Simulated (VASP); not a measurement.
# AlN (Cm) in VASP: a series of runs, part 2 of 2

VASP 6.6.1.

## (3) Single point, r2SCAN (the part above a cut slid along it)

POSCAR reads:

```
AlN
1.0
   -3.1110021516      0.0000000000      0.0000000000
   -1.5555010758     -2.6942068945      0.0000000000
   -1.1666258068     -0.6735517236      9.9560000000
Al N
4 4
Direct
    0.1073958333      0.1073958333      0.9037500000
    0.2323958333      0.2323958333      0.4037500000
    0.6282291667      0.6282291667      0.1537500000
    0.5032291667      0.5032291667      0.6537500000
    0.3092708333      0.3092708333      0.0962500000
    0.1842708333      0.1842708333      0.5962500000
    0.5801041667      0.5801041667      0.3462500000
    0.4551041667      0.4551041667      0.8462500000
```

INCAR.step1 reads:

```
PREC     = Accurate       # precision mode
ENCUT    = 520            # plane-wave cutoff, eV
ISMEAR   = 0              # smearing method
SIGMA    = 0.05           # smearing width, eV
LREAL    = F              # projectors in reciprocal space
LASPH    = T              # aspherical terms in the spheres
NELM     = 60             # most SCF steps
NBANDS   = 26             # bands
GGA      = PE             # functional
ALGO     = Normal         # electronic algorithm
EDIFF    = 1E-4           # SCF threshold, eV
LWAVE    = T              # write WAVECAR
LCHARG   = F              # write CHGCAR
```

INCAR.step2 reads:

```
PREC     = Accurate       # precision mode
ENCUT    = 520            # plane-wave cutoff, eV
EDIFF    = 1E-6           # SCF threshold, eV
ISMEAR   = 0              # smearing method
SIGMA    = 0.05           # smearing width, eV
LREAL    = F              # projectors in reciprocal space
LASPH    = T              # aspherical terms in the spheres
NELM     = 60             # most SCF steps
ALGO     = Normal         # electronic algorithm
ISIF     = 2              # what is computed and relaxed
LWAVE    = F              # write WAVECAR
LCHARG   = T              # write CHGCAR
METAGGA  = R2SCAN         # meta-GGA
LMIXTAU  = T            
LELF     = T              # ELF
LVHAR    = T            
NBANDS   = 26             # bands
ISTART   = 1
```

KPOINTS reads:

```
regular mesh
0
Gamma
  8 8 3
```

Potentials or basis: VASP PAW PBE potentials, release 64 (Al, N).

Command:

```console
$ cat potpaw_PBE.64/Al/POTCAR potpaw_PBE.64/N/POTCAR > POTCAR
$ cp INCAR.step1 INCAR
$ mpirun -np 1 vasp_std > vasp.out
$ cp INCAR.step2 INCAR
$ mpirun -np 1 vasp_std > vasp.out
```

OUTCAR:

```text
PREC = Accurate
   ENCUT = 520
   EDIFF = 1E-6
   ISMEAR = 0
   LREAL = F
   LASPH = T
   NELM = 60
   ISIF = 2
   METAGGA = R2SCAN
   ISTART = 1

 ion  position               nearest neighbor table
   1  0.107  0.107  0.904-   8 1.89   8 1.89   8 1.89   5 2.34   3 2.97   3 2.97   4 3.07   4 3.07
                             4 3.07   3 3.35
   2  0.232  0.232  0.404-   7 1.89   7 1.89   7 1.89   6 1.92   3 3.07   3 3.07   4 3.07   4 3.07
                             4 3.07   3 3.07
   3  0.628  0.628  0.154-   5 1.89   5 1.89   5 1.89   7 1.92   1 2.97   1 2.97   2 3.07   2 3.07
                             2 3.07   1 3.35
   4  0.503  0.503  0.654-   6 1.89   6 1.89   6 1.89   8 1.92   1 3.07   1 3.07   2 3.07   2 3.07
                             2 3.07   1 3.07
   5  0.309  0.309  0.096-   3 1.89   3 1.89   3 1.89   1 2.34
   6  0.184  0.184  0.596-   4 1.89   4 1.89   4 1.89   2 1.92
   7  0.580  0.580  0.346-   2 1.89   2 1.89   2 1.89   3 1.92
   8  0.455  0.455  0.846-   1 1.89   1 1.89   1 1.89   4 1.92

  LATTYP: Found a base centered monoclinic cell.
 ALAT       =     5.3884137890
 B/A-ratio  =     0.5773502692
 C/A-ratio  =     1.8645045520
 COS(beta)  =    -0.1340838775

  Lattice vectors:

 A1 = (   3.1110021516,   0.0000000000,   0.0000000000)
 A2 = (   1.5555010758,   2.6942068945,   0.0000000000)
 A3 = (  -1.1666258068,  -0.6735517236,   9.9560000000)

Analysis of symmetry for initial positions (statically):
=====================================================================
 Subroutine PRICEL returns:
 Original cell was already a primitive cell.

 Routine SETGRP: Setting up the symmetry group for a
 base centered monoclinic supercell.

 Subroutine GETGRP returns: Found  2 space group operations
 (whereof  2 operations were pure point group operations)
 out of a pool of  4 trial point group operations.

The static configuration has the point symmetry C_1h.

Analysis of symmetry for dynamics (positions and initial velocities):
=====================================================================
 Subroutine PRICEL returns:
[... 147 lines left out ...]
   LHFCALC =     F    Hartree Fock is set to
   AEXX    =    0.0000 exact exchange contribution
   IVDW    =     0    specifies the selected vdW correction
   LEPSILON=     F    determine dielectric tensor
   LRPA    =     F    only Hartree local field effects (RPA)
 non-spin polarized calculation
 Gauss-broadening in eV      SIGMA  =   0.05
  energy-cutoff  :      520.00
  volume of cell :       83.45
 maximum number of plane-waves:      2265
   NGX = 11   NGY = 11   NGZ = 37

 number of electron      31.9999997 magnetization

 Free energy of the ion-electron system (eV)
  ---------------------------------------------------
  ext. energy  EPLUGINS =         0.00000000
  ---------------------------------------------------
  free energy    TOTEN  =       -75.08609790 eV

  energy without entropy =      -75.08609790  energy(sigma->0) =      -75.08609790

 E-fermi :   6.8563     XC(G=0): -11.4448

 val. band max:        6.6094510979   @ k =   0.0000   0.0000   0.0000
 cond. band min:      10.0591866462   @ k =   0.0000   0.0000   0.0000
 fundamental gap:      3.4497355483
 Fermi energy:         6.8562716605

 k-point     1 :       0.0000    0.0000    0.0000
  band No.  band energies     occupation
      1     -10.0026      2.00000
      2      -9.1017      2.00000
      3      -9.0148      2.00000
      4      -7.7689      2.00000
      5      -0.0322      2.00000
      6       2.6047      2.00000
[... 685 lines left out ...]
     25      17.5524      0.00000
     26      18.3095      0.00000

 [... further k-points ...]

------------------------ aborting loop because EDIFF is reached ----------------------------------------

  FORCE on cell =-STRESS in cart. coord.  units (eV):
  Direction    XX          YY          ZZ          XY          YZ          ZX
  --------------------------------------------------------------------------------------
  -------------------------------------------------------------------------------------
  Total       -3.5194096     -2.5201619      3.5512939     -0.8653739      1.8690997      3.2373770
  in kB      -67.5716082    -48.3863514     68.1837769    -16.6149198     35.8861529     62.1566669
  external PRESSURE =     -15.9247276 kB  Pullay stress =       0.0000000 kB

 VOLUME and BASIS-vectors are now :
 -----------------------------------------------------------------------------
  energy-cutoff  :      520.00
  volume of cell :       83.45
      direct lattice vectors                 reciprocal lattice vectors
    -3.111002152  0.000000000  0.000000000    -0.321439829  0.185583372 -0.025110486
    -1.555501076 -2.694206895  0.000000000     0.000000000 -0.371166744 -0.025110486
    -1.166625807 -0.673551724  9.956000000     0.000000000  0.000000000  0.100441945

 POSITION                                       TOTAL-FORCE (eV/Angst)
 -----------------------------------------------------------------------------------
     -1.55550     -0.89807      8.99774        -0.641737     -0.370507      0.111846
     -1.55550     -0.89807      4.01974         0.012102      0.006987      0.008221
     -3.11100     -1.79614      1.53074        -0.098454     -0.056842      1.089700
     -3.11100     -1.79614      6.50874        -0.073488     -0.042428     -0.103389
     -1.55550     -0.89807      0.95826         1.334587      0.770524      0.402787
     -1.55550     -0.89807      5.93626        -0.014342     -0.008280     -0.091076
     -3.11100     -1.79614      3.44726         0.064007      0.036954     -0.038243
     -3.11100     -1.79614      8.42526        -0.582675     -0.336408     -1.379847
 -----------------------------------------------------------------------------------
    total drift:                                0.001346      0.000777     -0.010118

  FREE ENERGIE OF THE ION-ELECTRON SYSTEM (eV)
  ---------------------------------------------------
  free  energy   TOTEN  =       -75.0860979022 eV

  energy  without entropy=      -75.0860979022  energy(sigma->0) =      -75.08609790
```

OUTCAR.step1:

```text
PREC = Accurate
   ENCUT = 520
   ISMEAR = 0
   LREAL = F
[... 947 lines left out ...]
     -1.55550     -0.89807      0.95826         1.212262      0.699900      0.293405
     -1.55550     -0.89807      5.93626        -0.014420     -0.008326     -0.082904
     -3.11100     -1.79614      3.44726         0.061986      0.035787     -0.024746
     -3.11100     -1.79614      8.42526        -0.543439     -0.313755     -1.318098
 -----------------------------------------------------------------------------------
    total drift:                                0.001601      0.000924      0.005627

  FREE ENERGIE OF THE ION-ELECTRON SYSTEM (eV)
  ---------------------------------------------------
  free  energy   TOTEN  =       -57.8869729834 eV

  energy  without entropy=      -57.8869729834  energy(sigma->0) =      -57.88697298
```

Wall time 4.2 min (1 thread of Intel Xeon 6975P-C (Granite Rapids), shared host); peak memory 0.26 GiB.

Results:

```yaml
Free_energy: -75.0861 eV
Pressure: -1.6 GPa
Largest_force: 1.593 eV/Å
Band_gap_on_the_k_mesh: 3.45 eV
```

Forces on the atoms (eV/Å):
```
Al  -0.642 -0.371  0.112
Al   0.012  0.007  0.008
Al  -0.098 -0.057  1.090
Al  -0.073 -0.042 -0.103
N    1.335  0.771  0.403
N   -0.014 -0.008 -0.091
N    0.064  0.037 -0.038
N   -0.583 -0.336 -1.380
```

Levels at points of the mesh, in eV from the valence-band top:
```
           k point  band 13  band 14  band 15  band 16  band 17  band 18  band 19  band 20
(0.00, 0.00, 0.00)    -0.95    -0.88    -0.84     0.00     3.45     5.92     6.54     7.16
(0.50, 0.00, 0.00)    -2.17    -1.79    -1.52    -0.60     4.27     4.94     5.76     6.22
(0.50, 0.50, 0.00)    -2.12    -1.91    -1.32    -0.29     3.93     4.74     5.89     6.62
```

Caveat: the cell differs from its parent crystal (the part above a cut slid along it); the stress differs along the axes, from -7 to 7 GPa; the PAW data sets were made with another functional, which shifts forces and pressure a little.
